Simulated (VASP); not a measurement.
# NbH (Cmme) in VASP: relaxation of volume and atoms at fixed shape with PBEsol

Aim: the relaxation of volume and atoms at fixed shape of NbH with PBEsol.

Program: VASP 6.6.1. These are calculated values, not measurements. Logs are shortened: lines on timing, memory, paths and dates and some standing lists are left out, and cuts for length are marked.

### 1 The cell of the first run

It takes space group Cmme (No. 67, orthorhombic). Conventional cell: a = 3.691 Å, b = 4.786 Å, c = 4.804 Å, α = 90.00°, β = 90.00°, γ = 90.00°. Nb (site symmetry mm2) has 4 H at 1.99 Å within 2.6 Å. H (site symmetry 222) has 4 H at 1.85 to 2.39 Å and 4 Nb at 1.99 Å within 2.4 Å.

### 2 Relaxation of volume and atoms at fixed shape, PBEsol

INCAR reads:

```
SYSTEM = NbH
ALGO = Normal
EDIFF = 1E-7
EDIFFG = -0.02
ENCUT = 500
GGA = PS
GGA_COMPAT = .False.
IBRION = 2
ISIF = 8
ISMEAR = -1
LASPH = .True.
LCHARG = .False.
LREAL = .False.
LWAVE = .False.
NELM = 120
NELMIN = 4
NSW = 60
PREC = Accurate
SIGMA = 0.02
```

KPOINTS reads:

```
k-points
0
Gamma
  7 7 4
  0 0 0
```

POSCAR reads:

```
NbH
1.0
    1.8453665700     -2.3932005300      0.0000000000
    1.8453665700      2.3932005300      0.0000000000
    0.0000000000      0.0000000000      4.8042291500
Nb H
2 2
Direct
    0.7500000000      0.2500000000      0.2688388800
    0.2500000000      0.7500000000      0.7311611200
    0.2500000000      0.2500000000      0.0000000000
    0.7500000000      0.7500000000      0.0000000000
```

Potentials or basis: VASP PAW PBE potentials, release 64 (Nb_sv, H).

Run with:

```sh
$ cat potpaw_PBE.64/Nb_sv/POTCAR potpaw_PBE.64/H/POTCAR > POTCAR
$ mpirun -np 1 vasp_std > vasp.out
```

OUTCAR:

```text
SYSTEM = NbH
   EDIFF = 1E-7
   EDIFFG = -0.02
   ENCUT = 500
   GGA = PS
   IBRION = 2
   ISIF = 8
   ISMEAR = -1
   LASPH = .True.
   LREAL = .False.
   NELM = 120
   NELMIN = 4
   NSW = 60
   PREC = Accurate

 ion  position               nearest neighbor table
   1  0.750  0.250  0.269-   2 2.89   2 2.89
   2  0.250  0.750  0.731-   1 2.89   1 2.89
   3  0.250  0.250  0.000-
   4  0.750  0.750  0.000-

  LATTYP: Found a base centered orthorhombic cell.
 ALAT       =     3.6907331400
 B/A-ratio  =     1.2968699926
 C/A-ratio  =     1.3017004936

  Lattice vectors:

 A1 = (   1.8453665700,  -2.3932005300,   0.0000000000)
 A2 = (   1.8453665700,   2.3932005300,   0.0000000000)
 A3 = (   0.0000000000,   0.0000000000,   4.8042291500)

Analysis of symmetry for initial positions (statically):
=====================================================================
 Subroutine PRICEL returns:
 Original cell was already a primitive cell.

 Routine SETGRP: Setting up the symmetry group for a
 base centered orthorhombic supercell.

 Subroutine GETGRP returns: Found  8 space group operations
 (whereof  4 operations were pure point group operations)
 out of a pool of  8 trial point group operations.

The static configuration has the point symmetry C_2h.
 The point group associated with its full space group is D_2h.

Analysis of symmetry for dynamics (positions and initial velocities):
=====================================================================
 Subroutine PRICEL returns:
 Original cell was already a primitive cell.

 Routine SETGRP: Setting up the symmetry group for a
 base centered orthorhombic supercell.

 Subroutine GETGRP returns: Found  8 space group operations
 (whereof  4 operations were pure point group operations)
 out of a pool of  8 trial point group operations.

The dynamic configuration has the point symmetry C_2h.
 The point group associated with its full space group is D_2h.

 Subroutine INISYM returns: Found  8 space group operations
 (whereof  4 operations are pure point group operations),
 and found     1 'primitive' translations

----------------------------------------------------------------------------------------

                                     Primitive cell

  volume of cell :      42.4341

  direct lattice vectors                    reciprocal lattice vectors
     1.845366570 -2.393200530  0.000000000     0.270948877 -0.208925242  0.000000000
     1.845366570  2.393200530  0.000000000     0.270948877  0.208925242  0.000000000
     0.000000000  0.000000000  4.804229150     0.000000000  0.000000000  0.208149938

  length of vectors
     3.022050058  3.022050058  4.804229150     0.342144780  0.342144780  0.208149938

  position of ions in fractional coordinates (direct lattice)
     0.750000000  0.250000000  0.268838880
     0.250000000  0.750000000  0.731161120
     0.250000000  0.250000000  0.000000000
     0.750000000  0.750000000  0.000000000

  ion indices of the primitive-cell ions
   primitive index   ion index
                 1           1
                 2           2
                 3           3
                 4           4

----------------------------------------------------------------------------------------

 KPOINTS: k-points

Automatic generation of k-mesh.
 Grid dimensions read from file:
 generate k-points for:    7    7    4

 Generating k-lattice:

  Cartesian coordinates                     Fractional coordinates (reciprocal lattice)
     0.038706982 -0.029846463  0.000000000     0.142857143  0.000000000  0.000000000
     0.038706982  0.029846463  0.000000000     0.000000000  0.142857143  0.000000000
     0.000000000  0.000000000  0.052037485     0.000000000  0.000000000  0.250000000

  Length of vectors
     0.048877826  0.048877826  0.052037485

  Shift w.r.t. Gamma in fractional coordinates (k-lattice)
     0.000000000  0.000000000  0.000000000

 Subroutine IBZKPT returns following result:
 ===========================================

 Found     48 irreducible k-points:

 Following reciprocal coordinates:
            Coordinates               Weight
  0.000000  0.000000  0.000000      1.000000
  0.142857  0.000000  0.000000      4.000000
  0.285714  0.000000  0.000000      4.000000
  0.428571  0.000000  0.000000      4.000000
  0.142857  0.142857  0.000000      2.000000
  0.285714  0.142857  0.000000      4.000000
[... 16 lines left out ...]
  0.428571  0.142857  0.250000      8.000000
 -0.428571  0.142857  0.250000      8.000000
 [... further k-points ...]
   k-points           NKPTS =     48   k-points in BZ     NKDIM =     48   number of bands    NBANDS=     18
   number of dos      NEDOS =    301   number of ions     NIONS =      4
   total plane-waves  NPLWV =  20736
   dimension x,y,z NGX =    24 NGY =   24 NGZ =   36
   dimension x,y,z NGXF=    48 NGYF=   48 NGZF=   72
   ions per type =               2   2
   NGX,Y,Z   is equivalent  to a cutoff of  13.20, 13.20, 12.46 a.u.
   NGXF,Y,Z  is equivalent  to a cutoff of  26.41, 26.41, 24.91 a.u.
 SYSTEM =  NbH
   PREC   = accura    normal or accurate (medium, high low for compatibility)
   ISTART =      0    job   : 0-new  1-cont  2-samecut
   ICHARG =      2    charge: 1-file 2-atom 10-const
   ISPIN  =      1    spin polarized calculation?
   LNONCOLLINEAR =      F non collinear calculations
   LSORBIT =      F    spin-orbit coupling
   LASPH  =      T    aspherical Exc in radial PAW
   ENCUT  =  500.0 eV  36.75 Ry    6.06 a.u.   5.51  5.51  8.76*2*pi/ulx,y,z
   NELM   =    120;   NELMIN=  4; NELMDL= -5     # of ELM steps
   EDIFF  = 0.1E-06   stopping-criterion for ELM
   LREAL  =      F    real-space projection
   EDIFFG = -.2E-01   stopping-criterion for IOM
   NSW    =     60    number of steps for IOM
   IBRION =      2    ionic relax: 0-MD 1-quasi-New 2-CG
   NFREE  =      1    steps in history (QN), initial steepest desc. (CG)
   ISIF   =      8    stress and relaxation
   ISYM   =      2    0-nonsym 1-usesym 2-fastsym
   POTIM  = 0.5000    time-step for ionic-motion
   TEBEG  =    0.0;   TEEND  =   0.0 temperature during run
   PSTRESS=    0.0 pullay stress
   NELECT =      28.0000    total number of electrons
   NUPDOWN=      -1.0000    fix difference up-down
   EMIN   =  10.00;   EMAX   =-10.00  energy-range for DOS
   EFERMI =   0.00;   METHOD = LEGACY
   ISMEAR =    -1;   SIGMA  =   0.02  broadening in eV -4-tet -1-fermi 0-gaus
   EFERMI_NEDOS =   21; number of points for ismear=-14 and -15
   IALGO  =     38    algorithm
   IMIX   =      4    mixing-type and parameters
     AMIX     =   0.40;   BMIX     =  1.00
     AMIX_MAG =   1.60;   BMIX_MAG =  1.00
  volume/ion in A,a.u.               =      10.61        71.59
  Fermi-wavevector in a.u.,A,eV,Ry     =   1.425243  2.693319 27.637768  2.031319
  Thomas-Fermi vector in A             =   2.545648
   LORBIT       =      0    0 simple, 1 ext, 2 COOP (PROOUT), +10 PAW based schemes
   GGA     = PS    functional components
   LHFCALC =     F    Hartree Fock is set to
   AEXX    =    0.0000 exact exchange contribution
   IVDW    =     0    specifies the selected vdW correction
   LEPSILON=     F    determine dielectric tensor
   LRPA    =     F    only Hartree local field effects (RPA)
 conjugate gradient relaxation of ions
 non-spin polarized calculation
  energy-cutoff  :      500.00
  volume of cell :       42.43
 maximum number of plane-waves:      1099
 NGX is ok and might be reduce to    24

--------------------------------------- Ionic step        1  -------------------------------------------

 number of electron      27.9999998 magnetization

 Free energy of the ion-electron system (eV)
  ---------------------------------------------------
  ext. energy  EPLUGINS =         0.00000000
  ---------------------------------------------------
  free energy    TOTEN  =       -29.33601151 eV

  energy without entropy =      -29.33520802  energy(sigma->0) =      -29.33560977

------------------------ aborting loop because EDIFF is reached ----------------------------------------

  FORCE on cell =-STRESS in cart. coord.  units (eV):
  Direction    XX          YY          ZZ          XY          YZ          ZX
  --------------------------------------------------------------------------------------
  -------------------------------------------------------------------------------------
  Total       -2.0029293     -1.7322342     -1.9899840      0.0000000      0.0000000      0.0000000
  in kB      -75.6241931    -65.4036126    -75.1354217      0.0000000      0.0000000      0.0000000
  external PRESSURE =     -72.0544091 kB  Pullay stress =       0.0000000 kB

 VOLUME and BASIS-vectors are now :
 -----------------------------------------------------------------------------
  energy-cutoff  :      500.00
  volume of cell :       42.43
      direct lattice vectors                 reciprocal lattice vectors
     1.845366570 -2.393200530  0.000000000     0.270948877 -0.208925242  0.000000000
     1.845366570  2.393200530  0.000000000     0.270948877  0.208925242  0.000000000
     0.000000000  0.000000000  4.804229150     0.000000000  0.000000000  0.208149938
[... 39 lines left out ...]
 POSITION                                       TOTAL-FORCE (eV/Angst)
 -----------------------------------------------------------------------------------
      1.80289     -1.16906      1.25910        -0.000000     -0.000000      0.088667
      1.80289      1.16906      3.43455         0.000000     -0.000000     -0.088667
      0.90145      0.00000      4.69365        -0.000000      0.000000      0.000000
      2.70434      0.00000      4.69365        -0.000000     -0.000000      0.000000
 -----------------------------------------------------------------------------------
    total drift:                                0.000000      0.000000      0.000000

  FREE ENERGIE OF THE ION-ELECTRON SYSTEM (eV)
  ---------------------------------------------------
  free  energy   TOTEN  =       -29.3495898608 eV

  energy  without entropy=      -29.3488420359  energy(sigma->0) =      -29.34921595

--------------------------------------- Ionic step        3  -------------------------------------------

 number of electron      27.9999994 magnetization

 Free energy of the ion-electron system (eV)
  ---------------------------------------------------
  ext. energy  EPLUGINS =         0.00000000
  ---------------------------------------------------
  free energy    TOTEN  =       -29.37399635 eV

  energy without entropy =      -29.37324786  energy(sigma->0) =      -29.37362211

 E-fermi :  10.6703     XC(G=0): -12.5120

 val. band max:       10.6461452634   @ k =  -0.1429   0.1429   0.0000
 cond. band min:      10.7405542830   @ k =   0.2857   0.1429   0.0000
 fundamental gap:      0.0944090197
 Fermi energy:        10.6703007094

 k-point     1 :       0.0000    0.0000    0.0000
  band No.  band energies     occupation
      1     -44.2863      2.00000
      2     -44.1027      2.00000
      3     -20.9001      2.00000
      4     -20.1913      2.00000
      5     -19.8915      2.00000
      6     -19.8636      2.00000
[... 10 lines left out ...]
     17      13.4874      0.00000
     18      13.5403      0.00000
[... 463 lines left out ...]
 k-point    24 :      -0.4286    0.1429    0.2500
  band No.  band energies     occupation
      1     -44.1477      2.00000
      2     -44.0837      2.00000
      3     -20.7538      2.00000
      4     -20.6552      2.00000
      5     -20.3094      2.00000
      6     -20.1047      2.00000
[... 10 lines left out ...]
     17      13.3781      0.00000
     18      14.2920      0.00000

 [... further k-points ...]

------------------------ aborting loop because EDIFF is reached ----------------------------------------

  FORCE on cell =-STRESS in cart. coord.  units (eV):
  Direction    XX          YY          ZZ          XY          YZ          ZX
  --------------------------------------------------------------------------------------
  -------------------------------------------------------------------------------------
  Total       -0.3860881      0.2969297      0.0674109      0.0000000     -0.0000000      0.0000000
  in kB      -15.1580199     11.6576161      2.6465886      0.0000000     -0.0000000      0.0000000
  external PRESSURE =      -0.2846051 kB  Pullay stress =       0.0000000 kB

 VOLUME and BASIS-vectors are now :
 -----------------------------------------------------------------------------
  energy-cutoff  :      500.00
  volume of cell :       40.81
      direct lattice vectors                 reciprocal lattice vectors
     1.821499293 -2.362247774  0.000000000     0.274499146 -0.211662809  0.000000000
     1.821499293  2.362247774  0.000000000     0.274499146  0.211662809  0.000000000
     0.000000000  0.000000000  4.742093056     0.000000000  0.000000000  0.210877346

 POSITION                                       TOTAL-FORCE (eV/Angst)
 -----------------------------------------------------------------------------------
      1.82150     -1.18112      1.27334        -0.000000     -0.000000      0.018628
      1.82150      1.18112      3.46876         0.000000     -0.000000     -0.018628
      0.91075      0.00000      0.00000         0.000000      0.000000      0.000000
      2.73225      0.00000      0.00000         0.000000      0.000000      0.000000
 -----------------------------------------------------------------------------------
    total drift:                               -0.000000     -0.000000      0.000000

  FREE ENERGIE OF THE ION-ELECTRON SYSTEM (eV)
  ---------------------------------------------------
  free  energy   TOTEN  =       -29.3739963532 eV

  energy  without entropy=      -29.3732478632  energy(sigma->0) =      -29.37362211

 reached required accuracy - stopping structural energy minimisation
```

Wall time 81 s (1 thread of Intel Xeon 8481C, shared host); peak memory 0.18 GiB.

Results:

* Free energy: -29.3740 eV
* Relaxed volume: 10.20 Å³/atom
* Relaxed cell: a = 2.983 Å, b = 2.983 Å, c = 4.742 Å, α = 90.00°, β = 90.00°, γ = 104.73°
* Space group after relaxing (to 0.1 Å): Cmme (No. 67)
* Energy gained by relaxing: 9.5 meV/atom
* Ionic steps: 3
* Pressure after relaxing: 0.0 GPa
* Largest force after relaxing: 0.019 eV/Å
* Band gap on the k mesh: zero (bands 14 and 15 overlap by 2.41 eV)

Forces in eV/Å, atoms in the order of the input:
```
Nb   0.000  0.000  0.019
Nb   0.000  0.000 -0.019
H    0.000  0.000  0.000
H    0.000  0.000  0.000
```

Stress tensor (GPa, compression positive):
```
-1.52  0.00  0.00
 0.00  1.17  0.00
 0.00  0.00  0.26
```

Step by step:
| step | energy change (eV) | largest force (eV/Å) | pressure (GPa) | volume (Å³) |
| --- | --- | --- | --- | --- |
| 1 | 0.0000 | 0.0580 | -7.21 | 42.43 |
| 2 | -0.0136 | 0.0887 | 6.49 | 39.57 |
| 3 | -0.0380 | 0.0186 | -0.03 | 40.81 |

Final structure:
```
CELL_PARAMETERS angstrom
1.82150 -2.36225 0.00000
1.82150 2.36225 0.00000
0.00000 0.00000 4.74209
ATOMIC_POSITIONS crystal
Nb 0.75000 0.25000 0.26852
Nb 0.25000 0.75000 0.73148
H 0.25000 0.25000 0.00000
H 0.75000 0.75000 0.00000
```

Caveat: the PAW data sets were made with another functional, which shifts forces and pressure a little.

The gap in the log of VASP goes by the Fermi energy; the results here count the filled bands.